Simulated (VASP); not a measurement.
# Al (Fm-3m) in VASP: further runs

The runs below take Al through relaxation of cell and atoms, single point, with PBEsol.

Everything below comes from runs of VASP 6.6.1. Logs are shortened: lines on timing, memory, paths and dates and some standing lists are left out, and cuts for length are marked.

## Step 1: The cell of the first run

It takes space group Fm-3m (No. 225, cubic). The conventional cell has a = 4.039 Å, b = 4.039 Å, c = 4.039 Å, α = 90.00°, β = 90.00°, γ = 90.00°. Within 3.8 Å of Al (site symmetry m-3m) lie 12 Al at 2.86 Å.

## Step 2: Relaxation of cell and atoms, PBEsol

Contents of INCAR:

```
SYSTEM = Al
PREC     = Accurate       ! precision mode
ENCUT    = 500            ! plane-wave cutoff, eV
EDIFF    = 1E-7           ! SCF threshold, eV
ISMEAR   = 0              ! smearing method
SIGMA    = 0.1            ! smearing width, eV
LREAL    = .False.        ! projectors in reciprocal space
LASPH    = .True.         ! aspherical terms in the spheres
NELM     = 120            ! most SCF steps
ALGO     = Normal         ! electronic algorithm
ISIF     = 3              ! what is computed and relaxed
LWAVE    = .False.        ! write WAVECAR
LCHARG   = .False.        ! write CHGCAR
GGA      = PS             ! functional
IBRION   = 2              ! ionic algorithm
NSW      = 100            ! ionic steps
EDIFFG   = -0.002         ! ionic threshold
GGA_COMPAT= .False.      
NELMIN   = 4
```

Contents of KPOINTS:

```
Automatic mesh
0
Gamma
  18 18 18
  0 0 0
```

Contents of POSCAR:

```
Al
1.0
    0.0000000000      2.0194648500      2.0194648500
    2.0194648500      0.0000000000      2.0194648500
    2.0194648500      2.0194648500      0.0000000000
Al
1
Direct
    0.0000000000      0.0000000000      0.0000000000
```

Potentials or basis: VASP PAW PBE potentials, release 64 (Al).

Launch:

```console
> cat potpaw_PBE.64/Al/POTCAR > POTCAR
> mpirun -np 1 vasp_std > vasp.out
```

OUTCAR:

```text
SYSTEM = Al
   PREC = Accurate
   ENCUT = 500
   EDIFF = 1E-7
   ISMEAR = 0
   LREAL = .False.
   LASPH = .True.
   NELM = 120
   ISIF = 3
   GGA = PS
   IBRION = 2
   NSW = 100
   EDIFFG = -0.002
   NELMIN = 4

 ion  position               nearest neighbor table
   1  0.000  0.000  0.000-

  LATTYP: Found a face centered cubic cell.
 ALAT       =     4.0389297000

  Lattice vectors:

 A1 = (   0.0000000000,   2.0194648500,   2.0194648500)
 A2 = (   2.0194648500,   0.0000000000,   2.0194648500)
 A3 = (   2.0194648500,   2.0194648500,   0.0000000000)

Analysis of symmetry for initial positions (statically):
=====================================================================
 Subroutine PRICEL returns:
 Original cell was already a primitive cell.

 Routine SETGRP: Setting up the symmetry group for a
 face centered cubic supercell.

 Subroutine GETGRP returns: Found 48 space group operations
 (whereof 48 operations were pure point group operations)
 out of a pool of 48 trial point group operations.

The static configuration has the point symmetry O_h .

Analysis of symmetry for dynamics (positions and initial velocities):
=====================================================================
 Subroutine PRICEL returns:
 Original cell was already a primitive cell.

 Routine SETGRP: Setting up the symmetry group for a
 face centered cubic supercell.

 Subroutine GETGRP returns: Found 48 space group operations
 (whereof 48 operations were pure point group operations)
 out of a pool of 48 trial point group operations.

The dynamic configuration has the point symmetry O_h .

 Subroutine INISYM returns: Found 48 space group operations
 (whereof 48 operations are pure point group operations),
 and found     1 'primitive' translations

----------------------------------------------------------------------------------------

                                     Primitive cell

  volume of cell :      16.4717

  direct lattice vectors                    reciprocal lattice vectors
     0.000000000  2.019464850  2.019464850    -0.247590346  0.247590346  0.247590346
     2.019464850  0.000000000  2.019464850     0.247590346 -0.247590346  0.247590346
     2.019464850  2.019464850  0.000000000     0.247590346  0.247590346 -0.247590346

  length of vectors
     2.855954580  2.855954580  2.855954580     0.428839058  0.428839058  0.428839058

  position of ions in fractional coordinates (direct lattice)
     0.000000000  0.000000000  0.000000000

  ion indices of the primitive-cell ions
   primitive index   ion index
                 1           1

----------------------------------------------------------------------------------------

 KPOINTS: Automatic mesh

Automatic generation of k-mesh.
 Grid dimensions read from file:
 generate k-points for:   18   18   18

 Generating k-lattice:

  Cartesian coordinates                     Fractional coordinates (reciprocal lattice)
    -0.013755019  0.013755019  0.013755019     0.055555556  0.000000000  0.000000000
     0.013755019 -0.013755019  0.013755019     0.000000000  0.055555556  0.000000000
     0.013755019  0.013755019 -0.013755019     0.000000000  0.000000000  0.055555556

  Length of vectors
     0.023824392  0.023824392  0.023824392

  Shift w.r.t. Gamma in fractional coordinates (k-lattice)
     0.000000000  0.000000000  0.000000000

 Subroutine IBZKPT returns following result:
 ===========================================

 Found    195 irreducible k-points:

 Following reciprocal coordinates:
            Coordinates               Weight
  0.000000  0.000000  0.000000      1.000000
  0.055556  0.000000  0.000000      8.000000
  0.111111  0.000000  0.000000      8.000000
  0.166667  0.000000  0.000000      8.000000
  0.222222  0.000000  0.000000      8.000000
  0.277778  0.000000  0.000000      8.000000
[... 16 lines left out ...]
 -0.277778  0.055556  0.000000     24.000000
 -0.222222  0.055556  0.000000     24.000000
 [... further k-points ...]
   k-points           NKPTS =    195   k-points in BZ     NKDIM =    195   number of bands    NBANDS=      5
   number of dos      NEDOS =    301   number of ions     NIONS =      1
   total plane-waves  NPLWV =  13824
   dimension x,y,z NGX =    24 NGY =   24 NGZ =   24
   dimension x,y,z NGXF=    48 NGYF=   48 NGZF=   48
   ions per type =               1
   NGX,Y,Z   is equivalent  to a cutoff of  13.97, 13.97, 13.97 a.u.
   NGXF,Y,Z  is equivalent  to a cutoff of  27.94, 27.94, 27.94 a.u.
 SYSTEM =  Al
   PREC   = accura    normal or accurate (medium, high low for compatibility)
   ISTART =      0    job   : 0-new  1-cont  2-samecut
   ICHARG =      2    charge: 1-file 2-atom 10-const
   ISPIN  =      1    spin polarized calculation?
   LNONCOLLINEAR =      F non collinear calculations
   LSORBIT =      F    spin-orbit coupling
   LASPH  =      T    aspherical Exc in radial PAW
   ENCUT  =  500.0 eV  36.75 Ry    6.06 a.u.   5.21  5.21  5.21*2*pi/ulx,y,z
   NELM   =    120;   NELMIN=  4; NELMDL= -5     # of ELM steps
   EDIFF  = 0.1E-06   stopping-criterion for ELM
   LREAL  =      F    real-space projection
   EDIFFG = -.2E-02   stopping-criterion for IOM
   NSW    =    100    number of steps for IOM
   IBRION =      2    ionic relax: 0-MD 1-quasi-New 2-CG
   NFREE  =      1    steps in history (QN), initial steepest desc. (CG)
   ISIF   =      3    stress and relaxation
   ISYM   =      2    0-nonsym 1-usesym 2-fastsym
   POTIM  = 0.5000    time-step for ionic-motion
   TEBEG  =    0.0;   TEEND  =   0.0 temperature during run
   PSTRESS=    0.0 pullay stress
   NELECT =       3.0000    total number of electrons
   NUPDOWN=      -1.0000    fix difference up-down
   EMIN   =  10.00;   EMAX   =-10.00  energy-range for DOS
   EFERMI =   0.00;   METHOD = LEGACY
   ISMEAR =     0;   SIGMA  =   0.10  broadening in eV -4-tet -1-fermi 0-gaus
   EFERMI_NEDOS =   21; number of points for ismear=-14 and -15
   IALGO  =     38    algorithm
   IMIX   =      4    mixing-type and parameters
     AMIX     =   0.40;   BMIX     =  1.00
     AMIX_MAG =   1.60;   BMIX_MAG =  1.00
  volume/ion in A,a.u.               =      16.47       111.16
  Fermi-wavevector in a.u.,A,eV,Ry     =   0.927974  1.753616 11.716453  0.861135
  Thomas-Fermi vector in A             =   2.054101
   LORBIT       =      0    0 simple, 1 ext, 2 COOP (PROOUT), +10 PAW based schemes
   GGA     = PS    functional components
   LHFCALC =     F    Hartree Fock is set to
   AEXX    =    0.0000 exact exchange contribution
   IVDW    =     0    specifies the selected vdW correction
   LEPSILON=     F    determine dielectric tensor
   LRPA    =     F    only Hartree local field effects (RPA)
 conjugate gradient relaxation of ions
 non-spin polarized calculation
 Gauss-broadening in eV      SIGMA  =   0.10
  energy-cutoff  :      500.00
  volume of cell :       16.47
 maximum number of plane-waves:       444
 NGX is ok and might be reduce to    24

--------------------------------------- Ionic step        1  -------------------------------------------

 number of electron       3.0000000 magnetization

 Free energy of the ion-electron system (eV)
  ---------------------------------------------------
  ext. energy  EPLUGINS =         0.00000000
  ---------------------------------------------------
  free energy    TOTEN  =        -4.08951690 eV

  energy without entropy =       -4.08658760  energy(sigma->0) =       -4.08805225

------------------------ aborting loop because EDIFF is reached ----------------------------------------

  FORCE on cell =-STRESS in cart. coord.  units (eV):
  Direction    XX          YY          ZZ          XY          YZ          ZX
  --------------------------------------------------------------------------------------
  -------------------------------------------------------------------------------------
  Total       -0.1361166     -0.1361166     -0.1361166      0.0000000      0.0000000      0.0000000
  in kB      -13.2398386    -13.2398386    -13.2398386      0.0000000      0.0000000      0.0000000
  external PRESSURE =     -13.2398386 kB  Pullay stress =       0.0000000 kB
[... 55 lines left out ...]
  energy  without entropy=       -4.0876697144  energy(sigma->0) =       -4.08916401

--------------------------------------- Ionic step        3  -------------------------------------------

 number of electron       3.0000000 magnetization

 Free energy of the ion-electron system (eV)
  ---------------------------------------------------
  ext. energy  EPLUGINS =         0.00000000
  ---------------------------------------------------
  free energy    TOTEN  =        -4.09068802 eV

  energy without entropy =       -4.08770064  energy(sigma->0) =       -4.08919433

 E-fermi :   8.1373     XC(G=0): -10.3254

 val. band max:        8.1231681536   @ k =  -0.2778   0.2778   0.0556
 cond. band min:       8.1460480621   @ k =  -0.4444   0.3333   0.1111
 fundamental gap:      0.0228799085
 Fermi energy:         8.1372704899

 k-point     1 :       0.0000    0.0000    0.0000
  band No.  band energies     occupation
      1      -3.1133      2.00000
      2      20.8459      0.00000
      3      20.8459      0.00000
      4      20.8459      0.00000
      5      22.4803      0.00000

 k-point     2 :       0.0556    0.0000    0.0000
  band No.  band energies     occupation
      1      -3.0284      2.00000
      2      19.3445      0.00000
      3      20.5520      0.00000
      4      20.5520      0.00000
      5      22.9073      0.00000
[... 169 lines left out ...]
 k-point    24 :      -0.2222    0.0556    0.0000
  band No.  band energies     occupation
      1      -1.4524      2.00000
      2      12.0233      0.00000
      3      17.5336      0.00000
      4      20.4114      0.00000
      5      22.1696      0.00000

 [... further k-points ...]

------------------------ aborting loop because EDIFF is reached ----------------------------------------

  FORCE on cell =-STRESS in cart. coord.  units (eV):
  Direction    XX          YY          ZZ          XY          YZ          ZX
  --------------------------------------------------------------------------------------
  -------------------------------------------------------------------------------------
  Total        0.0002029      0.0002029      0.0002029     -0.0000000     -0.0000000      0.0000000
  in kB        0.0200750      0.0200750      0.0200750     -0.0000000     -0.0000000      0.0000000
  external PRESSURE =       0.0200750 kB  Pullay stress =       0.0000000 kB
[... 16 lines left out ...]
  FREE ENERGIE OF THE ION-ELECTRON SYSTEM (eV)
  ---------------------------------------------------
  free  energy   TOTEN  =        -4.0906880184 eV

  energy  without entropy=       -4.0877006409  energy(sigma->0) =       -4.08919433

 reached required accuracy - stopping structural energy minimisation
```

It took 27 s on 1 thread of Intel Xeon (Emerald Rapids), shared host; peak memory 0.14 GiB.

What came out:

```yaml
Free_energy: -4.0907 eV
Relaxed_volume: 16.19 Å³/atom
Relaxed_cell: a = 2.840 Å, b = 2.840 Å, c = 2.840 Å, α = 60.00°, β = 60.00°, γ = 60.00°
Space_group_after_relaxing_to_0.1_Å: Fm-3m (No. 225)
Energy_gained_by_relaxing: 1.2 meV/atom
Ionic_steps: 3
Pressure_after_relaxing: 0.0 GPa
Band_gap_on_the_k_mesh: zero (an odd number of electrons rules out a gap without spin polarisation)
```

The path:
```tsv
step	energy change (eV)	largest force (eV/Å)	pressure (GPa)	volume (Å³)
1	0.0000	0.0000	-1.32	16.47
2	-0.0011	0.0000	0.22	16.15
3	-0.0012	0.0000	0.00	16.19
```

Final structure:
```yaml
crystal:
  lattice:
    - [0.00000, 2.00801, 2.00801]
    - [2.00801, 0.00000, 2.00801]
    - [2.00801, 2.00801, 0.00000]
  atoms:
    - { symbol: Al, position: [0.00000, 0.00000, 0.00000] }
```

Caveat: the PAW data sets were made with another functional, which shifts forces and pressure a little.

## Step 3: Single point, PBEsol

This run uses another cell than the first one, of 16.19 Å³/atom.

Contents of INCAR:

```
SYSTEM = Al
ALGO = Normal ; EDIFF = 1E-6
ENCUT = 500 ; GGA = PS
GGA_COMPAT = .False. ; ISIF = 2
ISMEAR = 0 ; LASPH = .True.
LCHARG = .True. ; LELF = .True.
LREAL = .False. ; LVHAR = .True.
LWAVE = .False. ; NBANDS = 8
NELM = 120 ; PREC = Accurate
SIGMA = 0.1
```

Contents of KPOINTS:

```
k-points
0
Gamma
  18 18 18
  0 0 0
```

Contents of POSCAR:

```
Al
1.0
    0.0000000000      2.0076963003      2.0076963003
    2.0076963003      0.0000000000      2.0076963003
    2.0076963003      2.0076963003      0.0000000000
Al
1
Direct
    0.0000000000      0.0000000000      0.0000000000
```

Potentials or basis: VASP PAW PBE potentials, release 64 (Al).

Launch:

```console
> cat potpaw_PBE.64/Al/POTCAR > POTCAR
> mpirun -np 1 vasp_std > vasp.out
```

Run time: 9.9 s. Hardware: 1 thread of Intel Xeon 8481C, shared host; peak memory 0.14 GiB.

It converged, with:

```
Free energy            : -4.0907 eV
Pressure               : 0.0 GPa
Band gap on the k mesh : zero (an odd number of electrons rules out a gap without spin polarisation)
```

Levels at points of the mesh, in eV from the Fermi level:
```csv
k point,band 1,band 2,band 3,band 4,band 5,band 6
"(0.00, 0.00, 0.00)",-11.25,12.71,12.71,12.71,14.35,14.35
"(0.50, 0.00, 0.00)",-4.66,-4.39,11.53,11.53,11.61,11.61
"(0.50, 0.50, 0.00)",-2.96,-1.60,5.27,5.69,5.69,9.25
```

Caveat: the PAW data sets were made with another functional, which shifts forces and pressure a little.

The gap in the log of VASP goes by the Fermi energy; the results here count the filled bands.